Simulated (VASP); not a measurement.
BeH2, 3 atoms in the cell. It takes space group Fm-3m (No. 225, cubic). Conventional cell: a = 3.950 Å, b = 3.950 Å, c = 3.950 Å, α = 90.00°, β = 90.00°, γ = 90.00°. Be (site symmetry m-3m) has 8 H at 1.71 Å within 2.3 Å. Within 2.3 Å of H (site symmetry -43m) lie 4 Be at 1.71 Å and 6 H at 1.97 Å. 

```yaml
Program: VASP 6.6.1
Task: single point
Functional: PBEsol
Potentials_or_basis: VASP PAW PBE potentials, release 64 (Be, H)
Cutoff: 600 eV
k_mesh: 8 × 8 × 8
Occupations: methfessel-paxton, width 0.05 eV
Spin: no spin polarisation
Dipole_correction: no
Further_INCAR_settings: ALGO = Normal; EDIFF = 1e-06; NBANDS = 9
```

Potentials or basis: VASP PAW PBE potentials, release 64 (Be, H).

The run is started by

```sh
$ cat potpaw_PBE.64/Be/POTCAR potpaw_PBE.64/H/POTCAR > POTCAR
$ mpirun -np 1 vasp_std > vasp.out
```

Hardware: 1 thread of Intel Xeon 8481C, on a shared host.

Q: How long does it take, and how much memory?

A: It took 5.3 s on 1 thread of Intel Xeon 8481C, with other jobs on the host, peak memory 0.13 GiB. Counts: scf iterations 10, k points 29.
